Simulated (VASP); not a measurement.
# GaN (zincblende type) (F-43m) in VASP: further runs

The runs below take GaN (zincblende type) through single point, with PBE.

Everything below comes from runs of VASP 6.6.1. Logs are shortened: lines on timing, memory, paths and dates and some standing lists are left out, and cuts for length are marked.

### Step 1. The cell of the first run

Symmetry: F-43m, No. 216, cubic system. The conventional cell has a = 3.920 Å, b = 3.920 Å, c = 3.920 Å, α = 90.00°, β = 90.00°, γ = 90.00°. Within 2.3 Å of Ga (site symmetry -43m) lie 4 N at 1.70 Å. N (site symmetry -43m) has 4 Ga at 1.70 Å within 2.3 Å.

### Step 2. Single point, PBE (7.53 Å³/atom)

Input file INCAR:

```
ALGO = Normal ; EDIFF = 1E-6
ENCUT = 600 ; GGA = PE
GGA_COMPAT = F ; ISIF = 2
ISMEAR = -1 ; LASPH = T
LCHARG = F ; LREAL = F
LWAVE = F ; NBANDS = 16
NELM = 120 ; PREC = Accurate
SIGMA = 0.05
```

Input file KPOINTS:

```
k-points
0
Gamma
  17 17 17
```

Input file POSCAR:

```
GaN
1.0
    0.0000000000      1.9598877748      1.9598877748
    1.9598877748      0.0000000000      1.9598877748
    1.9598877748      1.9598877748      0.0000000000
Ga N
1 1
Direct
    0.0000000000      0.0000000000      0.0000000000
    0.2500000000      0.2500000000      0.2500000000
```

Potentials or basis: VASP PAW PBE potentials, release 64 (Ga_d, N).

On the command line:

```console
cat potpaw_PBE.64/Ga_d/POTCAR potpaw_PBE.64/N/POTCAR > POTCAR
mpirun -np 1 vasp_std > vasp.out
```

OUTCAR:

```text
EDIFF = 1E-6
   ENCUT = 600
   GGA = PE
   ISIF = 2
   ISMEAR = -1
   LASPH = T
   LREAL = F
   NELM = 120
   PREC = Accurate

 ion  position               nearest neighbor table
   1  0.000  0.000  0.000-   2 1.70   2 1.70   2 1.70   2 1.70
   2  0.250  0.250  0.250-   1 1.70   1 1.70   1 1.70   1 1.70

  LATTYP: Found a face centered cubic cell.
 ALAT       =     3.9197755496

  Lattice vectors:

 A1 = (   0.0000000000,   1.9598877748,   1.9598877748)
 A2 = (   1.9598877748,   0.0000000000,   1.9598877748)
 A3 = (   1.9598877748,   1.9598877748,   0.0000000000)

Analysis of symmetry for initial positions (statically):
=====================================================================
 Subroutine PRICEL returns:
 Original cell was already a primitive cell.

 Routine SETGRP: Setting up the symmetry group for a
 face centered cubic supercell.

 Subroutine GETGRP returns: Found 24 space group operations
 (whereof 24 operations were pure point group operations)
 out of a pool of 48 trial point group operations.

The static configuration has the point symmetry T_d .

Analysis of symmetry for dynamics (positions and initial velocities):
=====================================================================
 Subroutine PRICEL returns:
 Original cell was already a primitive cell.

 Routine SETGRP: Setting up the symmetry group for a
 face centered cubic supercell.

 Subroutine GETGRP returns: Found 24 space group operations
 (whereof 24 operations were pure point group operations)
 out of a pool of 48 trial point group operations.

The dynamic configuration has the point symmetry T_d .

 Subroutine INISYM returns: Found 24 space group operations
 (whereof 24 operations are pure point group operations),
 and found     1 'primitive' translations

----------------------------------------------------------------------------------------

                                     Primitive cell

  volume of cell :      15.0565

  direct lattice vectors                    reciprocal lattice vectors
     0.000000000  1.959887775  1.959887775    -0.255116648  0.255116648  0.255116648
     1.959887775  0.000000000  1.959887775     0.255116648 -0.255116648  0.255116648
     1.959887775  1.959887775  0.000000000     0.255116648  0.255116648 -0.255116648

  length of vectors
     2.771699872  2.771699872  2.771699872     0.441874997  0.441874997  0.441874997

  position of ions in fractional coordinates (direct lattice)
     0.000000000  0.000000000  0.000000000
     0.250000000  0.250000000  0.250000000

  ion indices of the primitive-cell ions
   primitive index   ion index
                 1           1
                 2           2

----------------------------------------------------------------------------------------

 KPOINTS: k-points

Automatic generation of k-mesh.
 Grid dimensions read from file:
 generate k-points for:   17   17   17

 Generating k-lattice:

  Cartesian coordinates                     Fractional coordinates (reciprocal lattice)
    -0.015006862  0.015006862  0.015006862     0.058823529  0.000000000  0.000000000
     0.015006862 -0.015006862  0.015006862     0.000000000  0.058823529  0.000000000
     0.015006862  0.015006862 -0.015006862     0.000000000  0.000000000  0.058823529

  Length of vectors
     0.025992647  0.025992647  0.025992647

  Shift w.r.t. Gamma in fractional coordinates (k-lattice)
     0.000000000  0.000000000  0.000000000

 Subroutine IBZKPT returns following result:
 ===========================================

 Found    165 irreducible k-points:

 Following reciprocal coordinates:
            Coordinates               Weight
  0.000000  0.000000  0.000000      1.000000
  0.058824  0.000000  0.000000      8.000000
  0.117647  0.000000  0.000000      8.000000
  0.176471  0.000000  0.000000      8.000000
  0.235294  0.000000  0.000000      8.000000
  0.294118  0.000000  0.000000      8.000000
[... 16 lines left out ...]
 -0.176471  0.058824  0.000000     24.000000
 -0.117647  0.058824  0.000000     24.000000
 [... further k-points ...]
   k-points           NKPTS =    165   k-points in BZ     NKDIM =    165   number of bands    NBANDS=     16
   number of dos      NEDOS =    301   number of ions     NIONS =      2
   total plane-waves  NPLWV =  13824
   dimension x,y,z NGX =    24 NGY =   24 NGZ =   24
   dimension x,y,z NGXF=    48 NGYF=   48 NGZF=   48
   ions per type =               1   1
   NGX,Y,Z   is equivalent  to a cutoff of  14.40, 14.40, 14.40 a.u.
   NGXF,Y,Z  is equivalent  to a cutoff of  28.79, 28.79, 28.79 a.u.
 SYSTEM =  unknown system
   PREC   = accura    normal or accurate (medium, high low for compatibility)
   ISTART =      0    job   : 0-new  1-cont  2-samecut
   ICHARG =      2    charge: 1-file 2-atom 10-const
   ISPIN  =      1    spin polarized calculation?
   LNONCOLLINEAR =      F non collinear calculations
   LSORBIT =      F    spin-orbit coupling
   LASPH  =      T    aspherical Exc in radial PAW
   ENCUT  =  600.0 eV  44.10 Ry    6.64 a.u.   5.54  5.54  5.54*2*pi/ulx,y,z
   NELM   =    120;   NELMIN=  2; NELMDL= -5     # of ELM steps
   EDIFF  = 0.1E-05   stopping-criterion for ELM
   LREAL  =      F    real-space projection
   EDIFFG = 0.1E-04   stopping-criterion for IOM
   NSW    =      0    number of steps for IOM
   IBRION =     -1    ionic relax: 0-MD 1-quasi-New 2-CG
   NFREE  =      0    steps in history (QN), initial steepest desc. (CG)
   ISIF   =      2    stress and relaxation
   ISYM   =      2    0-nonsym 1-usesym 2-fastsym
   POTIM  = 0.5000    time-step for ionic-motion
   TEBEG  =    0.0;   TEEND  =   0.0 temperature during run
   PSTRESS=    0.0 pullay stress
   NELECT =      18.0000    total number of electrons
   NUPDOWN=      -1.0000    fix difference up-down
   EMIN   =  10.00;   EMAX   =-10.00  energy-range for DOS
   EFERMI =   0.00;   METHOD = LEGACY
   ISMEAR =    -1;   SIGMA  =   0.05  broadening in eV -4-tet -1-fermi 0-gaus
   EFERMI_NEDOS =   21; number of points for ismear=-14 and -15
   IALGO  =     38    algorithm
   IMIX   =      4    mixing-type and parameters
     AMIX     =   0.40;   BMIX     =  1.00
     AMIX_MAG =   1.60;   BMIX_MAG =  1.00
  volume/ion in A,a.u.               =       7.53        50.80
  Fermi-wavevector in a.u.,A,eV,Ry     =   1.737499  3.283396 41.074647  3.018901
  Thomas-Fermi vector in A             =   2.810711
   LORBIT       =      0    0 simple, 1 ext, 2 COOP (PROOUT), +10 PAW based schemes
   GGA     = PE    functional components
   LHFCALC =     F    Hartree Fock is set to
   AEXX    =    0.0000 exact exchange contribution
   IVDW    =     0    specifies the selected vdW correction
   LEPSILON=     F    determine dielectric tensor
   LRPA    =     F    only Hartree local field effects (RPA)
 non-spin polarized calculation
  energy-cutoff  :      600.00
  volume of cell :       15.06
 maximum number of plane-waves:       531
 NGX is ok and might be reduce to    24

 number of electron      17.9999998 magnetization

 Free energy of the ion-electron system (eV)
  ---------------------------------------------------
  ext. energy  EPLUGINS =         0.00000000
  ---------------------------------------------------
  free energy    TOTEN  =        -8.59827886 eV

  energy without entropy =       -8.59827886  energy(sigma->0) =       -8.59827886

 E-fermi :  12.0852     XC(G=0): -14.1057

 val. band max:       11.1228324400   @ k =   0.0000   0.0000   0.0000
 cond. band min:      14.5423386516   @ k =   0.4706   0.4706   0.0000
 fundamental gap:      3.4195062116
 Fermi energy:        12.0851985495

 k-point     1 :       0.0000    0.0000    0.0000
  band No.  band energies     occupation
      1      -9.4743      2.00000
      2      -3.7064      2.00000
      3      -3.7064      2.00000
      4      -3.7064      2.00000
      5      -2.6528      2.00000
      6      -2.6528      2.00000
[... 8 lines left out ...]
     15      33.2749      0.00000
     16      33.2749      0.00000

 k-point     2 :       0.0588    0.0000    0.0000
  band No.  band energies     occupation
      1      -9.4028      2.00000
      2      -3.7055      2.00000
      3      -3.6919      2.00000
      4      -3.6919      2.00000
      5      -2.6554      2.00000
      6      -2.6554      2.00000
[... 8 lines left out ...]
     15      32.4508      0.00000
     16      32.4508      0.00000

 k-point     3 :       0.1176    0.0000    0.0000
  band No.  band energies     occupation
      1      -9.1939      2.00000
      2      -3.6951      2.00000
      3      -3.6519      2.00000
      4      -3.6519      2.00000
      5      -2.6608      2.00000
      6      -2.6608      2.00000
[... 8 lines left out ...]
     15      31.4050      0.00000
     16      31.7004      0.00000

 k-point     4 :       0.1765    0.0000    0.0000
  band No.  band energies     occupation
      1      -8.8665      2.00000
      2      -3.6521      2.00000
      3      -3.5958      2.00000
      4      -3.5958      2.00000
      5      -2.6629      2.00000
      6      -2.6629      2.00000
[... 8 lines left out ...]
     15      30.8363      0.00000
     16      31.1552      0.00000

 k-point     5 :       0.2353    0.0000    0.0000
  band No.  band energies     occupation
      1      -8.4561      2.00000
      2      -3.5376      2.00000
      3      -3.5376      2.00000
      4      -3.5360      2.00000
      5      -2.6531      2.00000
      6      -2.6531      2.00000
[... 8 lines left out ...]
     15      30.9800      0.00000
     16      30.9800      0.00000

 k-point     6 :       0.2941    0.0000    0.0000
  band No.  band energies     occupation
      1      -8.0190      2.00000
      2      -3.4908      2.00000
      3      -3.4908      2.00000
      4      -3.2901      2.00000
      5      -2.6261      2.00000
      6      -2.6261      2.00000
[... 8 lines left out ...]
     15      31.8306      0.00000
     16      31.8306      0.00000
[... 267 lines left out ...]
 k-point    21 :      -0.2941    0.0588    0.0000
  band No.  band energies     occupation
      1      -7.8373      2.00000
      2      -3.4749      2.00000
      3      -3.4674      2.00000
      4      -3.1709      2.00000
      5      -2.6549      2.00000
      6      -2.5459      2.00000
[... 8 lines left out ...]
     15      31.1751      0.00000
     16      33.5702      0.00000

 k-point    22 :      -0.2353    0.0588    0.0000
  band No.  band energies     occupation
      1      -8.2602      2.00000
      2      -3.5335      2.00000
      3      -3.5130      2.00000
      4      -3.4394      2.00000
      5      -2.6860      2.00000
      6      -2.5984      2.00000
[... 8 lines left out ...]
     15      31.1137      0.00000
     16      32.7911      0.00000

 k-point    23 :      -0.1765    0.0588    0.0000
  band No.  band energies     occupation
      1      -8.6810      2.00000
      2      -3.6386      2.00000
      3      -3.5717      2.00000
      4      -3.5375      2.00000
      5      -2.6945      2.00000
      6      -2.6269      2.00000
[... 8 lines left out ...]
     15      30.8754      0.00000
     16      32.8410      0.00000

 k-point    24 :      -0.1176    0.0588    0.0000
  band No.  band energies     occupation
      1      -9.0369      2.00000
      2      -3.6940      2.00000
      3      -3.6301      2.00000
      4      -3.6030      2.00000
      5      -2.6861      2.00000
      6      -2.6405      2.00000
[... 8 lines left out ...]
     15      30.8629      0.00000
     16      33.4025      0.00000

 [... further k-points ...]
[... 5 lines left out ...]
  --------------------------------------------------------------------------------------
  -------------------------------------------------------------------------------------
  Total       18.6207466     18.6207466     18.6207466      0.0000000      0.0000000     -0.0000000
  in kB     1981.4543183   1981.4543183   1981.4543183      0.0000000      0.0000000     -0.0000000
  external PRESSURE =    1981.4543183 kB  Pullay stress =       0.0000000 kB

 VOLUME and BASIS-vectors are now :
 -----------------------------------------------------------------------------
  energy-cutoff  :      600.00
  volume of cell :       15.06
      direct lattice vectors                 reciprocal lattice vectors
     0.000000000  1.959887775  1.959887775    -0.255116648  0.255116648  0.255116648
     1.959887775  0.000000000  1.959887775     0.255116648 -0.255116648  0.255116648
     1.959887775  1.959887775  0.000000000     0.255116648  0.255116648 -0.255116648

 POSITION                                       TOTAL-FORCE (eV/Angst)
 -----------------------------------------------------------------------------------
      0.00000      0.00000      0.00000        -0.000000     -0.000000     -0.000000
      0.97994      0.97994      0.97994         0.000000      0.000000      0.000000
 -----------------------------------------------------------------------------------
    total drift:                               -0.000001     -0.000001     -0.000001

  FREE ENERGIE OF THE ION-ELECTRON SYSTEM (eV)
  ---------------------------------------------------
  free  energy   TOTEN  =        -8.5982788632 eV

  energy  without entropy=       -8.5982788632  energy(sigma->0) =       -8.59827886
```

Wall time 47 s (1 thread of Intel Xeon 8481C, shared host); peak memory 0.18 GiB.

Results:

| Quantity | Value |
| --- | --- |
| Free energy | -8.5983 eV |
| Pressure | 198.1 GPa |
| Band gap on the k mesh | 3.42 eV (least direct gap 4.30 eV) |

Caveat: the cell stands under pressure; an odd mesh through Γ misses points on the zone boundary, where band edges can lie.

### Step 3. Single point, PBE (11.06 Å³/atom)

This run uses another cell than the first one, of 11.06 Å³/atom.

Input file INCAR:

```
PREC = Accurate
ENCUT = 600
EDIFF = 1E-6
ISMEAR = -1
SIGMA = 0.05
LREAL = False
LASPH = True
NELM = 120
ALGO = Normal
ISIF = 2
LWAVE = False
LCHARG = True
GGA = PE
LELF = True
LVHAR = True
NBANDS = 16
GGA_COMPAT = False
```

Input file KPOINTS:

```
regular mesh
0
Gamma
  17 17 17
```

Input file POSCAR:

```
GaN
1.0
    0.0000000000      2.2278220451      2.2278220451
    2.2278220451      0.0000000000      2.2278220451
    2.2278220451      2.2278220451      0.0000000000
Ga N
1 1
Direct
    0.0000000000      0.0000000000      0.0000000000
    0.2500000000      0.2500000000      0.2500000000
```

Potentials or basis: VASP PAW PBE potentials, release 64 (Ga_d, N).

On the command line:

```console
cat potpaw_PBE.64/Ga_d/POTCAR potpaw_PBE.64/N/POTCAR > POTCAR
mpirun -np 1 vasp_std > vasp.out
```

Wall time 2.6 min (1 thread of Intel Xeon (Emerald Rapids), shared host); peak memory 0.21 GiB.

Results (log left out):

| Property | Result |
| --- | --- |
| Free energy | -12.1031 eV |
| Pressure | 12.1 GPa |
| Band gap on the k mesh | 1.95 eV |

Levels at points of the mesh, in eV from the valence-band top:
| k point | band 6 | band 7 | band 8 | band 9 | band 10 | band 11 | band 12 | band 13 |
| --- | --- | --- | --- | --- | --- | --- | --- | --- |
| (0.00, 0.00, 0.00) | -13.12 | 0.00 | 0.00 | 0.00 | 1.95 | 10.52 | 10.52 | 10.52 |

Caveat: the cell stands under pressure; an odd mesh through Γ misses points on the zone boundary, where band edges can lie.

[end of part 1 of 2]
